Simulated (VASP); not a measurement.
# TiO2 (P4_2/nmc) in VASP: a series of runs

TiO2 is run at these levels: PBE; tasks: single point.

Everything below comes from runs of VASP 6.6.1. Logs are shortened: lines on timing, memory, paths and dates and some standing lists are left out, and cuts for length are marked.

### Step 1. The cell of the first run

Symmetry: P4_2/nmc, No. 137, tetragonal system. The conventional cell has a = 3.392 Å, b = 3.392 Å, c = 5.311 Å, α = 90.00°, β = 90.00°, γ = 90.00°. Within 2.5 Å of Ti (site symmetry -4m2) lie 8 O at 1.89 to 2.49 Å. O (site symmetry 2mm) has 4 Ti at 1.89 to 2.49 Å and 6 O at 2.59 to 2.66 Å within 2.7 Å.

### Step 2. Single point, PBE

INCAR

```
ALGO = Normal
EDIFF = 1E-6
ENCUT = 520
GGA = PE
ISIF = 2
ISMEAR = 0
LASPH = T
LCHARG = T
LELF = T
LREAL = F
LVHAR = T
LWAVE = F
NBANDS = 33
NELM = 80
PREC = Accurate
SIGMA = 0.1
```

KPOINTS

```
k-points
0
Gamma
  6 6 4
```

POSCAR

```
TiO2
1.0
    3.3921521869      0.0000000000      0.0000000000
    0.0000000000      3.3921521869      0.0000000000
    0.0000000000      0.0000000000      5.3109500296
Ti O
2 4
Direct
    0.5000000000      0.5000000000      0.5000000000
    0.0000000000      0.0000000000      0.0000000000
    0.0000000000      0.5000000000      0.6579786710
    0.5000000000      0.0000000000      0.8420213290
    0.5000000000      0.0000000000      0.3420213290
    0.0000000000      0.5000000000      0.1579786710
```

Potentials or basis: VASP PAW PBE potentials, release 64 (Ti_sv, O).

Command:

```bash
$ cat potpaw_PBE.64/Ti_sv/POTCAR potpaw_PBE.64/O/POTCAR > POTCAR
$ mpirun -np 1 vasp_std > vasp.out
```

OUTCAR:

```text
EDIFF = 1E-6
   ENCUT = 520
   GGA = PE
   ISIF = 2
   ISMEAR = 0
   LASPH = T
   LREAL = F
   NELM = 80
   PREC = Accurate

 ion  position               nearest neighbor table
   1  0.500  0.500  0.500-   3 1.89   5 1.89   5 1.89   3 1.89
   2  0.000  0.000  0.000-   4 1.89   6 1.89   6 1.89   4 1.89
   3  0.000  0.500  0.658-   1 1.89   1 1.89
   4  0.500  0.000  0.842-   2 1.89   2 1.89
   5  0.500  0.000  0.342-   1 1.89   1 1.89
   6  0.000  0.500  0.158-   2 1.89   2 1.89

  LATTYP: Found a simple tetragonal cell.
 ALAT       =     3.3921521869
 C/A-ratio  =     1.5656579472

  Lattice vectors:

 A1 = (   3.3921521869,   0.0000000000,   0.0000000000)
 A2 = (   0.0000000000,   3.3921521869,   0.0000000000)
 A3 = (   0.0000000000,   0.0000000000,   5.3109500296)

Analysis of symmetry for initial positions (statically):
=====================================================================
 Subroutine PRICEL returns:
 Original cell was already a primitive cell.

 Routine SETGRP: Setting up the symmetry group for a
 simple tetragonal supercell.

 Subroutine GETGRP returns: Found 16 space group operations
 (whereof  8 operations were pure point group operations)
 out of a pool of 16 trial point group operations.

The static configuration has the point symmetry D_2d.
 The point group associated with its full space group is D_4h.

Analysis of symmetry for dynamics (positions and initial velocities):
=====================================================================
 Subroutine PRICEL returns:
 Original cell was already a primitive cell.

 Routine SETGRP: Setting up the symmetry group for a
 simple tetragonal supercell.

 Subroutine GETGRP returns: Found 16 space group operations
 (whereof  8 operations were pure point group operations)
 out of a pool of 16 trial point group operations.

The dynamic configuration has the point symmetry D_2d.
 The point group associated with its full space group is D_4h.

 Subroutine INISYM returns: Found 16 space group operations
 (whereof  8 operations are pure point group operations),
 and found     1 'primitive' translations

----------------------------------------------------------------------------------------

                                     Primitive cell

[... 92 lines left out ...]
   ISPIN  =      1    spin polarized calculation?
   LNONCOLLINEAR =      F non collinear calculations
   LSORBIT =      F    spin-orbit coupling
   LASPH  =      T    aspherical Exc in radial PAW
   ENCUT  =  520.0 eV  38.22 Ry    6.18 a.u.   6.31  6.31  9.87*2*pi/ulx,y,z
   NELM   =     80;   NELMIN=  2; NELMDL= -5     # of ELM steps
   EDIFF  = 0.1E-05   stopping-criterion for ELM
   LREAL  =      F    real-space projection
   EDIFFG = 0.1E-04   stopping-criterion for IOM
   NSW    =      0    number of steps for IOM
   IBRION =     -1    ionic relax: 0-MD 1-quasi-New 2-CG
   NFREE  =      0    steps in history (QN), initial steepest desc. (CG)
   ISIF   =      2    stress and relaxation
   ISYM   =      2    0-nonsym 1-usesym 2-fastsym
   POTIM  = 0.5000    time-step for ionic-motion
   TEBEG  =    0.0;   TEEND  =   0.0 temperature during run
   PSTRESS=    0.0 pullay stress
   NELECT =      48.0000    total number of electrons
   NUPDOWN=      -1.0000    fix difference up-down
   EMIN   =  10.00;   EMAX   =-10.00  energy-range for DOS
   EFERMI =   0.00;   METHOD = LEGACY
   ISMEAR =     0;   SIGMA  =   0.10  broadening in eV -4-tet -1-fermi 0-gaus
   EFERMI_NEDOS =   21; number of points for ismear=-14 and -15
   IALGO  =     38    algorithm
   IMIX   =      4    mixing-type and parameters
     AMIX     =   0.40;   BMIX     =  1.00
     AMIX_MAG =   1.60;   BMIX_MAG =  1.00
  volume/ion in A,a.u.               =      10.19        68.73
  Fermi-wavevector in a.u.,A,eV,Ry     =   1.510478  2.854389 31.042271  2.281543
  Thomas-Fermi vector in A             =   2.620662
   LORBIT       =      0    0 simple, 1 ext, 2 COOP (PROOUT), +10 PAW based schemes
   GGA     = PE    functional components
   LHFCALC =     F    Hartree Fock is set to
   AEXX    =    0.0000 exact exchange contribution
   IVDW    =     0    specifies the selected vdW correction
   LEPSILON=     F    determine dielectric tensor
   LRPA    =     F    only Hartree local field effects (RPA)
 non-spin polarized calculation
 Gauss-broadening in eV      SIGMA  =   0.10
  energy-cutoff  :      520.00
  volume of cell :       61.11
 maximum number of plane-waves:      1676
 NGX is ok and might be reduce to    28

 number of electron      47.9999997 magnetization

 Free energy of the ion-electron system (eV)
  ---------------------------------------------------
  ext. energy  EPLUGINS =         0.00000000
  ---------------------------------------------------
  free energy    TOTEN  =       -53.03015726 eV

  energy without entropy =      -53.03015726  energy(sigma->0) =      -53.03015726

 E-fermi :   5.5484     XC(G=0): -11.6146

 val. band max:        4.9352898043   @ k =   0.0000   0.0000   0.5000
 cond. band min:       7.4595961777   @ k =   0.0000   0.0000   0.0000
 fundamental gap:      2.5243063735
 Fermi energy:         5.5484023229

 k-point     1 :       0.0000    0.0000    0.0000
  band No.  band energies     occupation
      1     -51.5534      2.00000
      2     -51.5397      2.00000
      3     -27.9359      2.00000
      4     -27.7937      2.00000
      5     -27.7167      2.00000
      6     -27.7167      2.00000
[... 853 lines left out ...]
     32      10.6249      0.00000
     33      11.3055      0.00000

 [... further k-points ...]
[... 5 lines left out ...]
  --------------------------------------------------------------------------------------
  -------------------------------------------------------------------------------------
  Total        0.2466149      0.2466149      0.3178227      0.0000000      0.0000000      0.0000000
  in kB        6.4655726      6.4655726      8.3324484      0.0000000      0.0000000      0.0000000
  external PRESSURE =       7.0878645 kB  Pullay stress =       0.0000000 kB

 VOLUME and BASIS-vectors are now :
 -----------------------------------------------------------------------------
  energy-cutoff  :      520.00
  volume of cell :       61.11
      direct lattice vectors                 reciprocal lattice vectors
     3.392152187  0.000000000  0.000000000     0.294798094  0.000000000  0.000000000
     0.000000000  3.392152187  0.000000000     0.000000000  0.294798094  0.000000000
     0.000000000  0.000000000  5.310950030     0.000000000  0.000000000  0.188290230

 POSITION                                       TOTAL-FORCE (eV/Angst)
 -----------------------------------------------------------------------------------
      1.69608      1.69608      2.65548        -0.000000      0.000000      0.000000
      0.00000      0.00000      0.00000         0.000000     -0.000000      0.000000
      0.00000      1.69608      3.49449         0.000000      0.000000      0.056574
      1.69608      0.00000      4.47193         0.000000     -0.000000     -0.056574
      1.69608      0.00000      1.81646         0.000000      0.000000     -0.056574
      0.00000      1.69608      0.83902         0.000000     -0.000000      0.056574
 -----------------------------------------------------------------------------------
    total drift:                                0.000000      0.000000      0.000000

  FREE ENERGIE OF THE ION-ELECTRON SYSTEM (eV)
  ---------------------------------------------------
  free  energy   TOTEN  =       -53.0301572622 eV

  energy  without entropy=      -53.0301572622  energy(sigma->0) =      -53.03015726
```

OSZICAR:

```text
N       E                     dE             d eps       ncg     rms          rms(c)
DAV:   1     0.643509413325E+03    0.64351E+03   -0.24045E+04  1980   0.172E+03
DAV:   2     0.236219879155E+02   -0.61989E+03   -0.57176E+03  2195   0.513E+02
DAV:   3    -0.664460748427E+02   -0.90068E+02   -0.88416E+02  2668   0.187E+02
DAV:   4    -0.705988110915E+02   -0.41527E+01   -0.41425E+01  2879   0.382E+01
DAV:   5    -0.707493943802E+02   -0.15058E+00   -0.15057E+00  2556   0.588E+00    0.313E+01
DAV:   6    -0.537395629278E+02    0.17010E+02   -0.75217E+01  2696   0.893E+01    0.123E+01
DAV:   7    -0.534308010521E+02    0.30876E+00   -0.15500E+01  2631   0.365E+01    0.936E+00
DAV:   8    -0.531529026959E+02    0.27790E+00   -0.62510E-01  2563   0.717E+00    0.634E+00
DAV:   9    -0.531478632128E+02    0.50395E-02   -0.11170E+00  2779   0.119E+01    0.322E+00
DAV:  10    -0.530470794121E+02    0.10078E+00   -0.62204E-01  2540   0.790E+00    0.111E+00
DAV:  11    -0.530308464201E+02    0.16233E-01   -0.54251E-02  2576   0.172E+00    0.425E-01
DAV:  12    -0.530305172544E+02    0.32917E-03   -0.75269E-03  2136   0.860E-01    0.162E-01
DAV:  13    -0.530302652585E+02    0.25200E-03   -0.23468E-03  2582   0.542E-01    0.944E-02
DAV:  14    -0.530301582320E+02    0.10703E-03   -0.42257E-04  2612   0.187E-01    0.155E-02
DAV:  15    -0.530301570386E+02    0.11934E-05   -0.21748E-05  2516   0.412E-02    0.919E-03
DAV:  16    -0.530301572622E+02   -0.22362E-06   -0.22259E-06  1720   0.928E-03
   1 F= -.53030157E+02 E0= -.53030157E+02  d E =-.662351E-19
```

stdout:

```text
POSCAR found type information on POSCAR TiO
 POSCAR found :  2 types and       6 ions
 scaLAPACK will be used
 LDA part: xc-table for (Slater+PW92), standard interpolation
 POSCAR, INCAR and KPOINTS ok, starting setup
 FFT: planning ... GRIDC
 FFT: planning ... GRID_SOFT
 FFT: planning ... GRID
 WAVECAR not read
 entering main loop
```

Wall time 77 s (1 thread of Intel Xeon 6975P-C (Granite Rapids), shared host); peak memory 0.2 GiB.

Results:

| Property | Result |
| --- | --- |
| Free energy | -53.0302 eV |
| Pressure | 0.7 GPa |
| Largest force | 0.057 eV/Å |
| Band gap on the k mesh | 2.52 eV (least direct gap 2.54 eV) |

Forces in eV/Å, atoms in the order of the input:
```
Ti   0.000  0.000  0.000
Ti   0.000  0.000  0.000
O    0.000  0.000  0.057
O    0.000  0.000 -0.057
O    0.000  0.000 -0.057
O    0.000  0.000  0.057
```

A k mesh can miss the band edges.

### Step 3. Single point, PBE

This run uses another cell than the first one, of 10.22 Å³/atom.

INCAR

```
SYSTEM = TiO2
ALGO = Normal
EDIFF = 1E-7
ENCUT = 520
GGA = PE
ISIF = 2
ISMEAR = 0
LASPH = .TRUE.
LCHARG = .FALSE.
LREAL = .FALSE.
LWAVE = .FALSE.
NBANDS = 33
NELM = 100
PREC = Accurate
SIGMA = 0.02
```

KPOINTS

```
k-points
0
G
  8 8 4
  0 0 0
```

POSCAR

```
TiO2
1.0
    3.3885226672      0.0000000000      0.0000000000
    0.0000000000      3.3885226672      0.0000000000
    0.0000000000      0.0000000000      5.3414561700
Ti O
2 4
Direct
    0.5000000000      0.5000000000      0.5000000000
    0.0000000000      0.0000000000      0.0000000000
    0.0000000000      0.5000000000      0.6568357985
    0.5000000000      0.0000000000      0.8431642015
    0.5000000000      0.0000000000      0.3431642015
    0.0000000000      0.5000000000      0.1568357985
```

Potentials or basis: VASP PAW PBE potentials, release 64 (Ti_sv, O).

Command:

```bash
$ cat potpaw_PBE.64/Ti_sv/POTCAR potpaw_PBE.64/O/POTCAR > POTCAR
$ mpirun -np 1 vasp_std > vasp.out
```

It took 2 min on 1 thread of Intel Xeon 6975P-C (Granite Rapids), shared host; peak memory 0.22 GiB.

It converged, with:

```
Free energy            : -53.0297 eV
Pressure               : 0.8 GPa
Largest force          : 0.063 eV/Å
Band gap on the k mesh : 2.55 eV (least direct gap 2.57 eV)
```

Forces on the atoms (eV/Å):
```
Ti   0.000  0.000  0.000
Ti   0.000  0.000  0.000
O    0.000  0.000  0.063
O    0.000  0.000 -0.063
O    0.000  0.000 -0.063
O    0.000  0.000  0.063
```

Stress tensor (GPa, compression positive):
```
0.98 0.00 0.00
0.00 0.98 0.00
0.00 0.00 0.37
```

Levels at points of the mesh, in eV from the valence-band top:
```
           k point  band 21  band 22  band 23  band 24  band 25  band 26  band 27  band 28
(0.00, 0.00, 0.00)    -2.13    -0.49    -0.02    -0.02     2.55     2.91     3.39     4.71
(0.50, 0.00, 0.00)    -1.23    -1.23    -0.40    -0.40     2.91     2.91     3.81     3.81
(0.50, 0.50, 0.00)    -0.98    -0.98    -0.55    -0.55     2.73     2.73     3.26     3.26
(0.00, 0.00, 0.50)    -1.57    -1.57     0.00     0.00     2.73     2.73     3.90     3.90
(0.50, 0.00, 0.50)    -1.77    -1.77    -0.57    -0.57     2.78     2.78     3.54     3.54
(0.50, 0.50, 0.50)    -1.93    -1.93    -0.38    -0.38     3.09     3.09     3.61     3.61
```

A k mesh can miss the band edges.
